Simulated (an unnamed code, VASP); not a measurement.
## SrTl2Zn2: VASP beside the unnamed code

```
Sr Zn Tl
1.0
     2.74059   -3.61422    0.00000
     2.74059    3.61422    0.00000
     0.00000    0.00000    6.94126
Sr Zn Tl
1 2 2
Cartesian
  0.0000 0.0000 0.0000
  1.1775 0.0000 3.4706
  4.3036 0.0000 3.4706
  2.7406 1.5585 3.4706
  2.7406 -1.5585 3.4706
```

Alike in both runs: task relaxation of cell and atoms; functional PBE; k mesh 4 × 4 × 4; occupations gaussian, width 0.1 eV; no spin polarisation.

```csv
,VASP,unnamed code
version,VASP 6.6.1,unnamed code
potentials or method,"VASP PAW PBE potentials, release 64 (Sr_sv, Zn, Tl_d), cutoff 600 eV","scalar-relativistic, plane waves, PAW"
valence electrons in the cell,60,60
```

|  | VASP | unnamed code | unnamed code less VASP |
| --- | --- | --- | --- |
| gap on the k mesh at the Fermi level, each at its own relaxed structure (eV) | none | none | - |
| relaxed volume (Å³/atom) | 36.93 | 37.22 | +0.291 |
| relaxed cell length with the largest relative difference (Å) | 5.725 | 5.615 | -0.1093 |

A gap of «none» marks a metal or a gap that the smearing closes.

Neither program's run includes spin-orbit coupling. Noted on VASP's run: the volume moved by over 15 %.

Wall times: PBE cell relaxation in the unnamed code, 33 s on one thread of AMD EPYC 9R45 (Zen 5). The hosts were shared with other jobs. The unnamed code was a development build.
